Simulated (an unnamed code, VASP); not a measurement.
## Co: VASP beside the unnamed code

File INCAR:

```
ALGO = Normal
EDIFF = 1E-6
ENCUT = 520
GGA = PE
ISIF = 2
ISMEAR = 0
LASPH = T
LCHARG = F
LREAL = F
LWAVE = F
NBANDS = 16
NELM = 100
PREC = Accurate
SIGMA = 0.05
```

Contents of KPOINTS:

```
k-points
0
Gamma
  20 20 12
```

File POSCAR:

```
Co
1.0
    2.4937131652      0.0000000000      0.0000000000
   -1.2468565826      2.1596189508      0.0000000000
    0.0000000000      0.0000000000      4.0300901819
Co
2
Direct
    0.3333333333      0.6666666667      0.2500000000
    0.6666666667      0.3333333333      0.7500000000
```

Input for the unnamed code:

```yaml
crystal:
  lattice:
    - [2.4937131652, 0.0, 0.0]
    - [-1.2468565826, 2.1596189508, 0.0]
    - [0.0, 0.0, 4.0300901819]
  atoms:
    - { symbol: Co, position: [0.3333333333, 0.6666666667, 0.25] }
    - { symbol: Co, position: [0.6666666667, 0.3333333333, 0.75] }
basis:
  ecutwfc: 420
  ecutrho_ratio: 4
kpoints:
  mp_grid: { grid: [20, 20, 12] }
hamiltonian:
  xc: pbe
scf:
  occupations: { method: gaussian, width: 0.05 }
output:
  forces: true
  stress: true
  eigenvalues: true
```

Alike in both runs: task single point; functional PBE; k mesh 20 × 20 × 12; occupations gaussian, width 0.05 eV; no spin polarisation.

|  | VASP | unnamed code |
| --- | --- | --- |
| version | VASP 6.6.1 | unnamed code |
| potentials or method | VASP PAW PBE potentials, release 64 (Co) | scalar-relativistic, plane waves, PAW |
| plane-wave cutoff (eV) | 520 | 420 |
| valence electrons in the cell | 18 | 34 |

VASP gave:

* gap on the k mesh at the Fermi level (eV): none
* pressure (GPa): -11.8
* traceless stress, the component that is largest in VASP (GPa): -0.49

**Question.** Estimate the unnamed code's values.

**Answer.** gap on the k mesh at the Fermi level (eV): none; pressure (GPa): -11.3; traceless stress, the component that is largest in VASP (GPa): -0.45.

A gap of «none» marks a metal or a gap that the smearing closes. VASP's potentials hold 18 valence electrons a cell and the unnamed code's 34, so a difference there can come from the potentials and not from the codes.

Time and hardware:

|  | VASP | unnamed code |
| --- | --- | --- |
| wall time | not given | 1.7 s |
| run on | 1 core | 2 threads |
| processor | Intel Xeon 8259CL | Intel Xeon 6975P-C (Granite Rapids) |
| launch command | `mpirun -np 1 vasp_std > vasp.out` | `dft run input.yaml --threads 2 --pin off --max-ram 5120MiB --backend cpu --events-out ev --progress --plain --runs-dir out` |

Each time is that of a single run on a host shared with other jobs, which can slow it. A time includes anything else that the run computed. The unnamed code was a development build.
